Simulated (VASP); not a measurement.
Input of a VASP 6.6.1 run:

Contents of INCAR:

```
SYSTEM = MnS
PREC = Accurate
ENCUT = 520
EDIFF = 1E-7
ISMEAR = 0
SIGMA = 0.15
LREAL = .False.
LASPH = .True.
NELM = 60
ALGO = Normal
ISIF = 2
LWAVE = .False.
LCHARG = .True.
GGA = PS
LELF = .True.
LVHAR = .True.
NBANDS = 16
```

The input KPOINTS:

```
Automatic mesh
0
Gamma
  16 16 16
  0 0 0
```

POSCAR

```
MnS
1.0
    0.0000000000      2.6540935901      2.6540935901
    2.6540935901      0.0000000000      2.6540935901
    2.6540935901      2.6540935901      0.0000000000
Mn S
1 1
Direct
    0.0000000000      0.0000000000      0.0000000000
    0.7500000000      0.7500000000      0.7500000000
```

Potentials or basis: VASP PAW PBE potentials, release 64 (Mn_pv, S).

Command:

```bash
$ cat potpaw_PBE.64/Mn_pv/POTCAR potpaw_PBE.64/S/POTCAR > POTCAR
$ mpirun -np 1 vasp_std > vasp.out
```

**Question.** Predict the pressure.

**Answer.** -20.6 GPa.

**Question.** What does it give for the band gap on the k mesh?

**Answer.** Zero (an odd number of electrons rules out a gap without spin polarisation).

Caveat: the cell stands under tension; the PAW data sets were made with another functional, which shifts forces and pressure a little; an odd number of electrons without spin polarisation forces a metal; a magnetic or distorted state may lie lower; the run has no spin polarisation; semilocal functionals often make such compounds metallic where correlation or magnetic order opens a gap, which also shifts bond lengths. With open d or f shells a metallic result of PBEsol can be an artefact of self-interaction; +U or a hybrid may open a gap.

Cost: the PBEsol single point behind this (2 atoms in its input) took 2.1 min of wall time on one MPI rank of Intel Xeon 8259CL. The host was shared, so the time is rough.
